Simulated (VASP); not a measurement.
Input of a VASP 6.6.1 run:

File INCAR:

```
  ALGO = Normal
  EDIFF = 1E-6
  ENCUT = 520
  GGA = PE
  ISIF = 2
  ISMEAR = 0
  LASPH = True
  LCHARG = False
  LREAL = False
  LWAVE = False
  NBANDS = 16
  NELM = 80
  PREC = Accurate
  SIGMA = 0.1
```

File KPOINTS:

```
k-points
0
Gamma
  14 14 14
```

The input POSCAR:

```
Al2B2N
1.0
   -1.9287360436      1.9287360436      5.0945468874
    1.9287360436     -1.9287360436      5.0945468874
    1.9287360436      1.9287360436     -5.0945468874
Al B N
2 2 1
Direct
    0.7500000000      0.2500000000      0.5000000000
    0.2500000000      0.7500000000      0.5000000000
    0.3665976077      0.3665976077      0.0000000000
    0.6334023923      0.6334023923      0.0000000000
    0.5000000000      0.5000000000      0.0000000000
```

Potentials or basis: VASP PAW PBE potentials, release 64 (Al, B, N).

The run is started by

```sh
$ cat potpaw_PBE.64/Al/POTCAR potpaw_PBE.64/B/POTCAR potpaw_PBE.64/N/POTCAR > POTCAR
$ mpirun -np 1 vasp_std > vasp.out
```

Task: Predict the pressure.

Result: -0.1 GPa.

Task: Estimate the band gap on the k mesh.

Result: Zero (an odd number of electrons rules out a gap without spin polarisation).

Forces on the atoms (eV/Å):
```
Al   0.000  0.000  0.000
Al   0.000  0.000  0.000
B    0.000  0.000 -0.002
B    0.000  0.000  0.002
N    0.000  0.000  0.000
```

Caveat: an odd number of electrons without spin polarisation forces a metal; a magnetic or distorted state may lie lower.

Run time: the PBE single point behind this (5 atoms in its input) needed 6.3 min of wall time on one MPI rank of AMD EPYC 9R45 (Zen 5). The host was shared with other jobs.
